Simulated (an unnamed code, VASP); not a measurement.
Two plane-wave programs on MgSe

```
Mg Se
1.0
     0.00000    2.96893    2.96893
     2.96893    0.00000    2.96893
     2.96893    2.96893    0.00000
Mg Se
1 1
Direct
  0.00000 0.00000 0.00000
  0.25000 0.25000 0.25000
```

Alike in both runs: task single point; functional PBEsol; k mesh 6 × 6 × 6; occupations gaussian, width 0.1 eV; no spin polarisation.

```csv
,VASP,unnamed code
version,VASP 6.6.1,unnamed code
potentials or method,"VASP PAW PBE potentials, release 64 (Mg, Se), cutoff 600 eV","scalar-relativistic, plane waves, PAW"
valence electrons in the cell,8,26
```

|  | VASP | unnamed code | unnamed code less VASP |
| --- | --- | --- | --- |
| gap on the k mesh at the Fermi level (eV) | 2.52 | 2.52 | -0.003 |
| least direct gap on the mesh (eV) | 2.52 | 2.52 | -0.003 |
| pressure (GPa) | 0.0 | 0.0 | 0.00 |

VASP's potentials were made for PBE, not for PBEsol. VASP's potentials hold 8 valence electrons a cell and the unnamed code's 26, so a difference there can come from the potentials and not from the codes.

Time and hardware:

- unnamed code: 0.95 s of wall time on 4 threads of an Intel Xeon at 2.7 GHz, started by `dft run input.yaml --threads 4 --pin off --max-ram 10240MiB --backend cpu --events-out ev --progress --plain --runs-dir out`.

Each run was timed once on a host shared with other jobs, which can slow it. A run may also have computed things that aren't shown. The unnamed code was a development build.
